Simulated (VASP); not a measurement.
# Mg3O (L12 type): relaxation of cell and atoms with PBE

The system is Mg3O (L12 type).

```
CELL_PARAMETERS angstrom
4.15684 0.00000 0.00000
0.00000 4.15684 0.00000
0.00000 0.00000 4.15684
ATOMIC_POSITIONS crystal
O 0.00000 0.00000 0.00000
Mg 0.00000 0.50000 0.50000
Mg 0.50000 0.00000 0.50000
Mg 0.50000 0.50000 0.00000
```

```
Program                : VASP 6.6.1
Task                   : relaxation of cell and atoms
Functional             : PBE
Potentials or basis    : VASP PAW PBE potentials, release 64 (O, Mg)
Cutoff                 : 600 eV
k mesh                 : 9 × 9 × 9
Occupations            : fermi-dirac, width 0.05 eV
Spin                   : no spin polarisation
Dipole correction      : no
Further INCAR settings : ALGO = Normal; EDIFF = 1e-07; IBRION = 2; EDIFFG = -0.005; NSW = 70; ISIF = 3
```

The relaxed volume is 17.45 Å³/atom. The relaxed cell is a = 4.117 Å, b = 4.117 Å, c = 4.117 Å, α = 90.00°, β = 90.00°, γ = 90.00°. The space group after relaxing (to 0.1 Å) is Pm-3m (No. 221), the energy gained by relaxing is 2.3 meV/atom and the ionic steps are 3. The pressure after relaxing is 0.0 GPa and the band gap on the k mesh is zero (bands 6 and 7 overlap by 2.81 eV).

The path:
```tsv
step	energy change (eV)	largest force (eV/Å)	pressure (GPa)	volume (Å³)
1	0.0000	0.0000	-1.38	71.83
2	-0.0086	0.0000	-0.32	70.23
3	-0.0091	0.0000	-0.01	69.79
```

Final structure:
```
CELL_PARAMETERS angstrom
4.11720 0.00000 0.00000
0.00000 4.11720 0.00000
0.00000 0.00000 4.11720
ATOMIC_POSITIONS crystal
O 0.00000 0.00000 0.00000
Mg 0.00000 0.50000 0.50000
Mg 0.50000 0.00000 0.50000
Mg 0.50000 0.50000 0.00000
```

Levels at points of the mesh, in eV from the Fermi level:
```csv
k point,band 4,band 5,band 6,band 7,band 8,band 9
"(0.00, 0.00, 0.00)",-3.23,-3.23,2.17,2.17,2.35,2.35
```

Wall time 2 min on 1 thread of Intel(R) Xeon(R) Processor (Emerald Rapids), with other jobs on the host, peak memory 0.23 GiB.
